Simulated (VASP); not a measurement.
# TaN (P-6m2) in VASP: single point with PBEsol

Aim: the single point of TaN with PBEsol.

Everything below comes from runs of VASP 6.6.1. Logs are shortened: lines on timing, memory, paths and dates and some standing lists are left out, and cuts for length are marked.

**1. The cell of the first run**

It takes space group P-6m2 (No. 187, hexagonal). Conventional cell: a = 2.924 Å, b = 2.924 Å, c = 2.870 Å, α = 90.00°, β = 90.00°, γ = 120.00°. Ta (site symmetry -6m2) has 6 N at 2.22 Å and 8 Ta at 2.87 to 2.92 Å within 3.0 Å. Within 3.0 Å of N (site symmetry -6m2) lie 6 Ta at 2.22 Å and 8 N at 2.87 to 2.92 Å.

**2. Single point, PBEsol**

INCAR

```
PREC = Accurate
ENCUT = 600
EDIFF = 1E-6
ISMEAR = 0
SIGMA = 0.1
LREAL = False
LASPH = True
NELM = 120
ALGO = Normal
ISIF = 2
LWAVE = False
LCHARG = True
GGA = PS
LELF = True
LVHAR = True
NBANDS = 15
GGA_COMPAT = False
```

KPOINTS

```
Automatic mesh
0
Gamma
  18 18 14
```

POSCAR

```
TaN
1.0
    2.9239131099      0.0000000000      0.0000000000
   -1.4619565550      2.5321830317      0.0000000000
    0.0000000000      0.0000000000      2.8704945932
Ta N
1 1
Direct
    0.0000000000      0.0000000000      0.0000000000
    0.3333333333      0.6666666667      0.5000000000
```

Potentials or basis: VASP PAW PBE potentials, release 64 (Ta_pv, N).

Launch:

```console
cat potpaw_PBE.64/Ta_pv/POTCAR potpaw_PBE.64/N/POTCAR > POTCAR
mpirun -np 1 vasp_std > vasp.out
```

OUTCAR:

```text
PREC = Accurate
   ENCUT = 600
   EDIFF = 1E-6
   ISMEAR = 0
   LREAL = False
   LASPH = True
   NELM = 120
   ISIF = 2
   GGA = PS

 ion  position               nearest neighbor table
   1  0.000  0.000  0.000-   2 2.22   2 2.22   2 2.22   2 2.22   2 2.22   2 2.22
   2  0.333  0.667  0.500-   1 2.22   1 2.22   1 2.22   1 2.22   1 2.22   1 2.22

  LATTYP: Found a hexagonal cell.
 ALAT       =     2.9239131099
 C/A-ratio  =     0.9817304705

  Lattice vectors:

 A1 = (   2.9239131099,   0.0000000000,   0.0000000000)
 A2 = (  -1.4619565550,   2.5321830317,   0.0000000000)
 A3 = (   0.0000000000,   0.0000000000,   2.8704945932)

Analysis of symmetry for initial positions (statically):
=====================================================================
 Subroutine PRICEL returns:
 Original cell was already a primitive cell.

 Routine SETGRP: Setting up the symmetry group for a
 hexagonal supercell.

 Subroutine GETGRP returns: Found 12 space group operations
 (whereof 12 operations were pure point group operations)
 out of a pool of 24 trial point group operations.

The static configuration has the point symmetry D_3h.

Analysis of symmetry for dynamics (positions and initial velocities):
=====================================================================
 Subroutine PRICEL returns:
 Original cell was already a primitive cell.

 Routine SETGRP: Setting up the symmetry group for a
 hexagonal supercell.

 Subroutine GETGRP returns: Found 12 space group operations
 (whereof 12 operations were pure point group operations)
 out of a pool of 24 trial point group operations.

The dynamic configuration has the point symmetry D_3h.

 Subroutine INISYM returns: Found 12 space group operations
 (whereof 12 operations are pure point group operations),
 and found     1 'primitive' translations

----------------------------------------------------------------------------------------

                                     Primitive cell

  volume of cell :      21.2528

  direct lattice vectors                    reciprocal lattice vectors
     2.923913110  0.000000000  0.000000000     0.342007427  0.197458080  0.000000000
    -1.461956555  2.532183032  0.000000000     0.000000000  0.394916160  0.000000000
     0.000000000  0.000000000  2.870494593     0.000000000  0.000000000  0.348372020

  length of vectors
     2.923913110  2.923913110  2.870494593     0.394916160  0.394916160  0.348372020

  position of ions in fractional coordinates (direct lattice)
     0.000000000  0.000000000  0.000000000
     0.333333333  0.666666667  0.500000000

  ion indices of the primitive-cell ions
   primitive index   ion index
                 1           1
                 2           2

----------------------------------------------------------------------------------------

 KPOINTS: Automatic mesh

Automatic generation of k-mesh.
 Grid dimensions read from file:
 generate k-points for:   18   18   14

 Generating k-lattice:

  Cartesian coordinates                     Fractional coordinates (reciprocal lattice)
     0.019000413  0.010969893  0.000000000     0.055555556  0.000000000  0.000000000
     0.000000000  0.021939787  0.000000000     0.000000000  0.055555556  0.000000000
     0.000000000  0.000000000  0.024883716     0.000000000  0.000000000  0.071428571

  Length of vectors
     0.021939787  0.021939787  0.024883716

  Shift w.r.t. Gamma in fractional coordinates (k-lattice)
     0.000000000  0.000000000  0.000000000

 Subroutine IBZKPT returns following result:
 ===========================================

 Found    296 irreducible k-points:

 Following reciprocal coordinates:
            Coordinates               Weight
  0.000000  0.000000  0.000000      1.000000
  0.055556 -0.000000  0.000000      6.000000
  0.111111 -0.000000  0.000000      6.000000
  0.166667 -0.000000  0.000000      6.000000
  0.222222 -0.000000  0.000000      6.000000
  0.277778 -0.000000  0.000000      6.000000
[... 16 lines left out ...]
  0.333333  0.111111  0.000000     12.000000
  0.388889  0.111111  0.000000     12.000000
 [... further k-points ...]
   k-points           NKPTS =    296   k-points in BZ     NKDIM =    296   number of bands    NBANDS=     15
   number of dos      NEDOS =    301   number of ions     NIONS =      2
   total plane-waves  NPLWV =  13824
   dimension x,y,z NGX =    24 NGY =   24 NGZ =   24
   dimension x,y,z NGXF=    48 NGYF=   48 NGZF=   48
   ions per type =               1   1
   NGX,Y,Z   is equivalent  to a cutoff of  13.65, 13.65, 13.90 a.u.
   NGXF,Y,Z  is equivalent  to a cutoff of  27.29, 27.29, 27.80 a.u.
 SYSTEM =  unknown system
   PREC   = accura    normal or accurate (medium, high low for compatibility)
   ISTART =      0    job   : 0-new  1-cont  2-samecut
   ICHARG =      2    charge: 1-file 2-atom 10-const
   ISPIN  =      1    spin polarized calculation?
   LNONCOLLINEAR =      F non collinear calculations
   LSORBIT =      F    spin-orbit coupling
   LASPH  =      T    aspherical Exc in radial PAW
   ENCUT  =  600.0 eV  44.10 Ry    6.64 a.u.   5.84  5.84  5.73*2*pi/ulx,y,z
   NELM   =    120;   NELMIN=  2; NELMDL= -5     # of ELM steps
   EDIFF  = 0.1E-05   stopping-criterion for ELM
   LREAL  =      F    real-space projection
   EDIFFG = 0.1E-04   stopping-criterion for IOM
   NSW    =      0    number of steps for IOM
   IBRION =     -1    ionic relax: 0-MD 1-quasi-New 2-CG
   NFREE  =      0    steps in history (QN), initial steepest desc. (CG)
   ISIF   =      2    stress and relaxation
   ISYM   =      2    0-nonsym 1-usesym 2-fastsym
   POTIM  = 0.5000    time-step for ionic-motion
   TEBEG  =    0.0;   TEEND  =   0.0 temperature during run
   PSTRESS=    0.0 pullay stress
   NELECT =      16.0000    total number of electrons
   NUPDOWN=      -1.0000    fix difference up-down
   EMIN   =  10.00;   EMAX   =-10.00  energy-range for DOS
   EFERMI =   0.00;   METHOD = LEGACY
   ISMEAR =     0;   SIGMA  =   0.10  broadening in eV -4-tet -1-fermi 0-gaus
   EFERMI_NEDOS =   21; number of points for ismear=-14 and -15
   IALGO  =     38    algorithm
   IMIX   =      4    mixing-type and parameters
     AMIX     =   0.40;   BMIX     =  1.00
     AMIX_MAG =   1.60;   BMIX_MAG =  1.00
  volume/ion in A,a.u.               =      10.63        71.71
  Fermi-wavevector in a.u.,A,eV,Ry     =   1.489279  2.814329 30.177068  2.217952
  Thomas-Fermi vector in A             =   2.602208
   LORBIT       =      0    0 simple, 1 ext, 2 COOP (PROOUT), +10 PAW based schemes
   GGA     = PS    functional components
   LHFCALC =     F    Hartree Fock is set to
   AEXX    =    0.0000 exact exchange contribution
   IVDW    =     0    specifies the selected vdW correction
   LEPSILON=     F    determine dielectric tensor
   LRPA    =     F    only Hartree local field effects (RPA)
 non-spin polarized calculation
 Gauss-broadening in eV      SIGMA  =   0.10
  energy-cutoff  :      600.00
  volume of cell :       21.25
 maximum number of plane-waves:       724
 NGX is ok and might be reduce to    24

 number of electron      16.0000000 magnetization

 Free energy of the ion-electron system (eV)
  ---------------------------------------------------
  ext. energy  EPLUGINS =         0.00000000
  ---------------------------------------------------
  free energy    TOTEN  =       -23.80788552 eV

  energy without entropy =      -23.80763339  energy(sigma->0) =      -23.80775945

 E-fermi :   8.2100     XC(G=0): -13.5817

 val. band max:        8.1686071446   @ k =   0.0000   0.0000   0.4286
 cond. band min:       8.2410778722   @ k =   0.0556  -0.0000   0.5000
 fundamental gap:      0.0724707276
 Fermi energy:         8.2099603368

 k-point     1 :       0.0000    0.0000    0.0000
  band No.  band energies     occupation
      1     -26.5008      2.00000
      2     -26.2261      2.00000
      3     -26.2261      2.00000
      4      -9.6045      2.00000
      5       3.6173      2.00000
      6       3.6173      2.00000
      7       3.9459      2.00000
      8       5.3104      2.00000
      9      10.5635      0.00000
     10      11.8994      0.00000
     11      11.8994      0.00000
     12      12.2976      0.00000
     13      12.2976      0.00000
     14      21.3371      0.00000
     15      21.7406      0.00000

 k-point     2 :       0.0556   -0.0000    0.0000
  band No.  band energies     occupation
      1     -26.4962      2.00000
      2     -26.2622      2.00000
      3     -26.2337      2.00000
      4      -9.5373      2.00000
      5       3.4037      2.00000
      6       3.6682      2.00000
      7       4.0512      2.00000
      8       5.2127      2.00000
      9      10.8101      0.00000
     10      11.7542      0.00000
     11      11.9081      0.00000
     12      12.2631      0.00000
     13      12.3889      0.00000
     14      21.3311      0.00000
     15      21.7348      0.00000

 k-point     3 :       0.1111   -0.0000    0.0000
  band No.  band energies     occupation
      1     -26.4831      2.00000
      2     -26.3648      2.00000
      3     -26.2556      2.00000
      4      -9.3432      2.00000
      5       2.9027      2.00000
      6       3.8131      2.00000
      7       4.2951      2.00000
      8       4.9470      2.00000
      9      11.2871      0.00000
     10      11.5451      0.00000
     11      11.9437      0.00000
     12      12.1652      0.00000
     13      12.6264      0.00000
     14      21.3109      0.00000
     15      21.7210      0.00000
[... 343 lines left out ...]
 k-point    23 :       0.3333    0.1111    0.0000
  band No.  band energies     occupation
      1     -27.1774      2.00000
      2     -26.5209      2.00000
      3     -26.3603      2.00000
      4      -7.4249      2.00000
      5       0.2474      2.00000
      6       3.1718      2.00000
      7       4.0611      2.00000
      8       5.8645      2.00000
      9      10.6651      0.00000
     10      10.7007      0.00000
     11      13.1881      0.00000
     12      14.3098      0.00000
     13      16.0771      0.00000
     14      21.3834      0.00000
     15      21.7625      0.00000

 k-point    24 :       0.3889    0.1111    0.0000
  band No.  band energies     occupation
      1     -27.2536      2.00000
      2     -26.5483      2.00000
      3     -26.3476      2.00000
      4      -7.2068      2.00000
      5       0.0539      2.00000
      6       3.0307      2.00000
      7       3.9288      2.00000
      8       5.9208      2.00000
      9      10.5601      0.00000
     10      11.3651      0.00000
     11      12.9024      0.00000
     12      14.3889      0.00000
     13      16.9695      0.00000
     14      20.4999      0.00000
     15      21.6906      0.00000

 [... further k-points ...]
[... 5 lines left out ...]
  --------------------------------------------------------------------------------------
  -------------------------------------------------------------------------------------
  Total        0.0922848      0.0922848      0.1251539     -0.0000000     -0.0000000      0.0000000
  in kB        6.9570374      6.9570374      9.4349290     -0.0000000     -0.0000000      0.0000000
  external PRESSURE =       7.7830013 kB  Pullay stress =       0.0000000 kB

 VOLUME and BASIS-vectors are now :
 -----------------------------------------------------------------------------
  energy-cutoff  :      600.00
  volume of cell :       21.25
      direct lattice vectors                 reciprocal lattice vectors
     2.923913110  0.000000000  0.000000000     0.342007427  0.197458080  0.000000000
    -1.461956555  2.532183032  0.000000000     0.000000000  0.394916160  0.000000000
     0.000000000  0.000000000  2.870494593     0.000000000  0.000000000  0.348372020

 POSITION                                       TOTAL-FORCE (eV/Angst)
 -----------------------------------------------------------------------------------
      0.00000      0.00000      0.00000         0.000000      0.000000      0.000000
     -0.00000      1.68812      1.43525         0.000000      0.000000      0.000000
 -----------------------------------------------------------------------------------
    total drift:                                0.000000     -0.000000     -0.000000

  FREE ENERGIE OF THE ION-ELECTRON SYSTEM (eV)
  ---------------------------------------------------
  free  energy   TOTEN  =       -23.8078855167 eV

  energy  without entropy=      -23.8076333904  energy(sigma->0) =      -23.80775945
```

Run time: 76 s. Hardware: 1 thread of Intel Xeon 8481C, shared host; peak memory 0.24 GiB.

Results:

```
Free energy            : -23.8079 eV
Pressure               : 0.8 GPa
Band gap on the k mesh : zero (bands 8 and 9 overlap by 0.35 eV)
```

Stress tensor (GPa, compression positive):
```
0.70 0.00 0.00
0.00 0.70 0.00
0.00 0.00 0.94
```

Levels at points of the mesh, in eV from the Fermi level:
| k point | band 4 | band 5 | band 6 | band 7 | band 8 | band 9 | band 10 | band 11 | band 12 | band 13 |
| --- | --- | --- | --- | --- | --- | --- | --- | --- | --- | --- |
| (0.00, 0.00, 0.00) | -17.81 | -4.59 | -4.59 | -4.26 | -2.90 | 2.35 | 3.69 | 3.69 | 4.09 | 4.09 |
| (0.50, 0.00, 0.00) | -15.43 | -8.36 | -5.24 | -3.53 | -3.16 | 3.07 | 4.16 | 5.32 | 5.44 | 7.58 |
| (0.00, 0.00, 0.50) | -15.04 | -9.44 | -3.76 | -3.76 | -0.08 | -0.08 | 2.50 | 3.37 | 3.37 | 8.29 |
| (0.50, 0.00, 0.50) | -15.78 | -7.39 | -6.23 | -5.74 | -0.29 | 4.28 | 5.50 | 6.22 | 7.25 | 10.38 |

Caveat: the PAW data sets were made with another functional, which shifts forces and pressure a little; spin-orbit coupling is left out, which moves the levels of the heavy elements.

The gap in the log of VASP goes by the Fermi energy; the results here count the filled bands.